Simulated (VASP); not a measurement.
Set up this calculation in VASP 6.6.1, as the native input.

- Task: single point
- Functional: LDA
- Potentials or basis: VASP PAW LDA potentials, release 64 (Sn_d, Te)
- Cutoff: 500 eV
- k mesh: 14 × 14 × 14
- Occupations: gaussian, width 0.15 eV
- Spin: no spin polarisation
- Dipole correction: no
- Further INCAR settings: ALGO = Normal; EDIFF = 1e-06; NBANDS = 17

The structure of SnTe lies in POSCAR:

```
SnTe
1.0
    3.9047000000      0.0000000000      0.0000000000
    0.0000000000      3.9047000000      0.0000000000
    0.0000000000      0.0000000000      3.9047000000
Sn Te
1 1
Direct
    0.0000000000      0.0000000000      0.0000000000
    0.5000000000      0.5000000000      0.5000000000
```

The input as run:

INCAR

```
SYSTEM = SnTe
  PREC = Accurate
  ENCUT = 500
  EDIFF = 1E-6
  ISMEAR = 0
  SIGMA = 0.15
  LREAL = .False.
  LASPH = .True.
  NELM = 120
  ALGO = Normal
  ISIF = 2
  LWAVE = .False.
  LCHARG = .False.
  NBANDS = 17
  GGA_COMPAT = .False.
```

KPOINTS

```
Automatic mesh
0
Gamma
  14 14 14
  0 0 0
```

Potentials or basis: VASP PAW LDA potentials, release 64 (Sn_d, Te).

The run is started by

```sh
$ cat potpaw_LDA.64/Sn_d/POTCAR potpaw_LDA.64/Te/POTCAR > POTCAR
$ mpirun -np 1 vasp_std > vasp.out
```

It gave:

- Pressure: -4.2 GPa
- Band gap on the k mesh: zero (bands 10 and 11 overlap by 1.68 eV)

Caveat: the cell stands under tension; spin-orbit coupling is left out, which moves the levels of the heavy elements.

Run time: 62 s on 1 thread of Intel Xeon 8259CL (shared host), peak memory 0.23 GiB.
